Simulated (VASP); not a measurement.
**FeP2H4O2: single point with PBE**

The system is FeP2H4O2.

```
CELL_PARAMETERS angstrom
3.43634 3.98141 0.00000
3.43634 -3.98141 0.00000
0.48674 0.00000 -3.37774
ATOMIC_POSITIONS crystal
O 0.24190 0.75810 0.00000
O 0.75810 0.24190 0.00000
Fe 0.00000 0.00000 0.00000
H 0.38660 0.77040 0.85580
H 0.22960 0.61340 0.14420
H 0.61340 0.22960 0.14420
H 0.77040 0.38660 0.85580
P 0.23810 0.23810 0.43960
P 0.76190 0.76190 0.56040
```

| Property | Result |
| --- | --- |
| Program | VASP 6.6.1 |
| Task | single point |
| Functional | PBE |
| Potentials or basis | VASP PAW PBE potentials, release 64 (O, Fe, H, P) |
| Cutoff | 520 eV |
| k mesh | 5 × 5 × 7 |
| Occupations | methfessel-paxton, width 0.2804 eV |
| Spin | no spin polarisation |
| Dipole correction | no |
| k mesh for the DOS | 8 × 8 × 11 |
| Occupations for the DOS | tetrahedron |
| Further INCAR settings | ALGO = Normal; EDIFF = 1e-07; NBANDS = 27 |

```yaml
Valence_electrons_inside_the_program's_atomic_spheres: O 5.45; Fe 7.28; H 1.02; P 2.43
```

Levels at points of the mesh, in eV from the Fermi level:
| k point | band 15 | band 16 | band 17 | band 18 | band 19 | band 20 |
| --- | --- | --- | --- | --- | --- | --- |
| (0.00, 0.00, 0.00) | -0.40 | 0.16 | 0.18 | 0.86 | 1.20 | 2.11 |
| (0.50, 0.00, 0.00) | -0.61 | -0.40 | -0.34 | 0.20 | 0.92 | 2.13 |
| (0.50, 0.50, 0.00) | -0.85 | -0.41 | 0.41 | 1.19 | 1.20 | 1.32 |

It took 7.6 min on 1 thread of AMD EPYC 7R43 64-Core Processor (Zen 3) (shared host), peak memory 0.52 GiB.

Caveat: so wide a smearing shifts energies and pressures; the run has no spin polarisation. Spin polarisation is off, so any magnetic state and its effect on volume and gap are missing.
